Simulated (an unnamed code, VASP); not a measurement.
TiCo2 in VASP and in the unnamed code

```xyz
6
Lattice="0.0000 3.3520 3.3520 3.3520 0.0000 3.3520 3.3520 3.3520 0.0000" Properties=species:S:1:pos:R:3 pbc="T T T"
Ti    3.3520    3.3520    3.3520
Ti    5.0280    5.0280    5.0280
Co    0.8380    0.8380    0.8380
Co    0.8380    2.5140    2.5140
Co    2.5140    2.5140    0.8380
Co    2.5140    0.8380    2.5140
```

Alike in both runs: task single point; functional r2SCAN; k mesh 10 × 10 × 10; occupations gaussian, width 0.1 eV; collinear spin.

```csv
,VASP,unnamed code
version,VASP 6.6.1,unnamed code
potentials or method,"VASP PAW PBE potentials, release 64 (Ti_sv, Co), cutoff 520 eV","scalar-relativistic, plane waves, PAW"
valence electrons in the cell,60,92
```

VASP gave:

| Property | Result |
| --- | --- |
| gap on the k mesh at the Fermi level (eV) | none |
| pressure (GPa) | -1.3 |
| net moment per atom (μB) | 0.68 |
| size of the moment on the site where the two differ most (μB) | 1.50 |

Which values does the unnamed code return?

gap on the k mesh at the Fermi level (eV): none; pressure (GPa): -1.3; net moment per atom (μB): 0.69; size of the moment on the site where the two differ most (μB): 1.55.

VASP's potentials were made for PBE, not for r2SCAN. Site moments also hang on the region over which each program counts them. A gap of «none» marks a metal or a gap that the smearing closes. With one functional, cell and mesh, what is left measures potentials, basis and numerics. VASP's potentials hold 60 valence electrons a cell and the unnamed code's 92, so a difference there can come from the potentials and not from the codes. The unnamed code's warnings: stability check not made.

Cost of the runs:

- unnamed code: 120 s of wall time on 1 thread of an Arm Neoverse V2, started by `dft run input.yaml --threads 1 --pin off --max-ram 2560MiB --backend cpu --events-out ev --progress --plain --runs-dir out`.

Each run was timed once on a host shared with other jobs, which can slow it. A run may also have computed things that aren't shown. The unnamed code was a development build.
